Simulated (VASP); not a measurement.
## Ga7P8Ru: single point with PBEsol+U

Crystal: Ga7P8Ru.

```
Ru Ga P
1.0
     0.00000    5.45050    5.45050
     5.45050    0.00000    5.45050
     5.45050    5.45050    0.00000
Ru Ga P
1 7 8
Direct
  0.99966 0.00031 0.00162
  0.99805 0.00006 0.50194
  0.99918 0.50083 0.99987
  0.99828 0.50100 0.50215
  0.50044 0.99955 0.00069
  0.50030 0.99925 0.50205
  0.49987 0.50161 0.99963
  0.49911 0.50039 0.50031
  0.12061 0.12119 0.12213
  0.11984 0.12083 0.63941
  0.11963 0.63803 0.12206
  0.12446 0.62563 0.62560
  0.63751 0.12137 0.12189
  0.62373 0.12572 0.62641
  0.62480 0.62511 0.12560
  0.62406 0.62506 0.62540
```

```
Program                : VASP 6.6.1
Task                   : single point
Functional             : PBEsol
Potentials or basis    : VASP PAW PBE potentials, release 64 (Ru_pv, Ga_d, P)
Cutoff                 : 520 eV
k mesh                 : 3 × 3 × 3
Occupations            : gaussian, width 0.05 eV
Spin                   : collinear spin, ferromagnetic start
Starting moments       : [5.0, 0.0, 0.0, 0.0, 0.0, 0.0, 0.0, 0.0, 0.0, 0.0, 0.0, 0.0, 0.0, 0.0, 0.0, 0.0] μB
Hubbard terms          : Ru d U = 2.0 eV
Dipole correction      : no
Further INCAR settings : LREAL = Auto; ALGO = Normal; EDIFF = 1e-06; NBANDS = 90
```

```
Pressure                                              : -1.8 GPa
Largest force                                         : 0.079 eV/Å
Net moment                                            : 0.93 μB per cell
Site moments                                          : Ru +0.48; Ga +0.01, +0.00 (each value once); P +0.01, -0.00 (each value once) μB
Valence electrons inside the program's atomic spheres : Ru 12.82; Ga 11.71, 11.73 (each value once); P 2.49, 2.48, 2.53 (each value once)
```

Forces in eV/Å, atoms in the order of the input:
```
Ru  -0.009 -0.008 -0.004
Ga   0.004  0.011  0.001
Ga   0.012 -0.004  0.000
Ga  -0.015  0.003 -0.002
Ga   0.000  0.008  0.002
Ga   0.008 -0.022 -0.006
Ga   0.005  0.007 -0.014
Ga  -0.001  0.002  0.004
P   -0.045 -0.044 -0.047
P    0.036  0.043 -0.026
P    0.036 -0.029  0.056
P    0.004 -0.005 -0.007
P   -0.040  0.033  0.032
P   -0.015  0.005  0.003
P    0.005 -0.011  0.001
P    0.015  0.011  0.006
```

Levels at points of the mesh, in eV from the Fermi level:
Spin up:
| k point | band 70 | band 71 | band 72 | band 73 | band 74 | band 75 | band 76 | band 77 |
| --- | --- | --- | --- | --- | --- | --- | --- | --- |
| (0.00, 0.00, 0.00) | -0.73 | -0.73 | -0.73 | 1.07 | 1.07 | 1.07 | 1.33 | 1.33 |
Spin down:
| k point | band 70 | band 71 | band 72 | band 73 | band 74 | band 75 |
| --- | --- | --- | --- | --- | --- | --- |
| (0.00, 0.00, 0.00) | -0.70 | -0.70 | -0.69 | 1.19 | 1.19 | 1.19 |

Eigenvalues of the final occupation matrices:
| site | spin | trace | eigenvalues |
| --- | --- | --- | --- |
| site 1 d | 1 | 3.35 | 0.60 0.60 0.60 0.77 0.77 |
| site 1 d | 2 | 2.92 | 0.46 0.46 0.46 0.76 0.76 |

Wall time 8.7 min on 4 MPI ranks on AMD EPYC 7R13 Processor (Zen 3), on a shared host, peak memory 0.99 GiB a rank.

Caveat: a moment this small can come from the mesh or the smearing; the PAW data sets were made with another functional, which shifts forces and pressure a little; the U is typed as a test and isn't derived for this compound. The state reached can hang on the start; a lower one may exist.
